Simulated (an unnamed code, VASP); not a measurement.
One calculation of In3O, two programs

```
In O
1.0
     3.36925    0.00000    0.00000
    -1.68463    2.91786    0.00000
     0.00000    0.00000   18.48750
In O
6 2
Direct
  0.33333 0.66667 0.44996
  0.33333 0.66667 0.94996
  0.33333 0.66667 0.10957
  0.33333 0.66667 0.60957
  0.66667 0.33333 0.29650
  0.66667 0.33333 0.79650
  0.00000 0.00000 0.16466
  0.00000 0.00000 0.66466
```

Alike in both runs: task single point; functional PBE; k mesh 6 × 6 × 2; occupations gaussian, width 0.2 eV; no spin polarisation.

```csv
,VASP,unnamed code
version,VASP 6.6.1,unnamed code
potentials or method,"VASP PAW PBE potentials, release 64 (In_d, O)","scalar-relativistic, plane waves, PAW"
plane-wave cutoff (eV),520,420
valence electrons in the cell,90,90
```

The unnamed code gave:

| Property | Result |
| --- | --- |
| gap on the k mesh at the Fermi level (eV) | none |
| pressure (GPa) | -0.1 |
| rms of the force components (eV/Å) | 0.032 |

What did VASP give for the same quantities?

gap on the k mesh at the Fermi level (eV): none; pressure (GPa): 0.0; rms of the force components (eV/Å): 0.035.

Atom by atom the forces differ by 0.017 eV/Å (rms over components). A gap of «none» marks a metal or a gap that the smearing closes.

Run times:

- unnamed code: 5.7 s of wall time on 1 thread of an Intel Xeon 6975P-C (Granite Rapids), started by `dft run input.yaml --threads 1 --pin off --max-ram 2560MiB --backend cpu --events-out ev --progress --plain --runs-dir out`.

Each run was timed once on a shared host, so it is rough. A run may also have computed things that aren't shown. The unnamed code was a development build. These times show the scale of the cost.
